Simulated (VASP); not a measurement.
The system is TaO.

```
Ta O
1.0
     2.20953   -2.39262    0.00000
     2.20953    2.39262    0.00000
     0.00000    0.00000    3.24932
Ta O
1 1
Direct
  0.50000 0.50000 0.13593
  0.00000 0.00000 0.36407
```

| Quantity | Value |
| --- | --- |
| Program | VASP 6.6.1 |
| Task | relaxation of cell and atoms |
| Functional | PBE |
| Potentials or basis | VASP PAW PBE potentials, release 64 (Ta_pv, O) |
| Cutoff | 600 eV |
| k mesh | 6 × 6 × 6 |
| Occupations | gaussian, width 0.1 eV |
| Spin | no spin polarisation |

At the start: pressure -33.3 GPa; volume 17.18 Å³/atom.

Task: How do energy, volume and symmetry change on relaxing?

Result: Over 15 steps the energy falls by 1074.9 meV/atom and the volume is 12.84 Å³/atom (-25.3 %); space group P4/mmm (No. 123, to 0.05 Å).

The path:
| step | energy change (eV) | largest force (eV/Å) | pressure (GPa) | volume (Å³) |
| --- | --- | --- | --- | --- |
| 1 | 0.0000 | 2.4880 | -33.34 | 34.36 |
| 2 | 1.5183 | 1.9440 | 159.34 | 19.42 |
| 3 | -1.3161 | 1.8828 | -3.06 | 26.69 |
| 4 | -1.3273 | 1.7957 | 0.53 | 26.29 |
| 5 | -1.3288 | 1.7310 | 3.28 | 26.01 |
| 6 | -1.7787 | 1.4528 | 8.49 | 25.00 |
| 7 | -1.8311 | 1.2089 | 13.05 | 24.54 |
| 8 | -2.0000 | 0.6696 | -12.76 | 26.82 |
| 9 | -2.0143 | 0.9106 | -7.88 | 26.29 |
| 10 | -2.1328 | 0.0271 | -4.11 | 25.75 |
| 11 | -2.1332 | 0.0759 | -3.86 | 25.72 |
| 12 | -2.1348 | 0.0464 | 6.74 | 24.92 |
| 13 | -2.1449 | 0.0102 | 1.41 | 25.30 |
| 14 | -2.1484 | 0.0068 | 0.83 | 25.49 |
| 15 | -2.1498 | 0.0229 | 0.35 | 25.67 |

Final structure:
```
Ta O
1.0
     2.11127   -2.11081    0.00000
     2.11127    2.11081    0.00000
     0.00000    0.00000    2.88044
Ta O
1 1
Direct
  0.50000 0.50000 0.24927
  0.00000 0.00000 0.25073
```

Caveat: the volume moved by over 15 % at a fixed basis, so the end points are rough; an odd number of electrons without spin polarisation forces a metal; a magnetic or distorted state may lie lower.

The PBE cell relaxation behind this (2 atoms in its input) took 1.9 min of wall time on one MPI rank of AMD EPYC 9R45 (Zen 5). Launch command: `mpirun -np 1 vasp_std > vasp.out`. The host was shared with other jobs, which can slow a run.
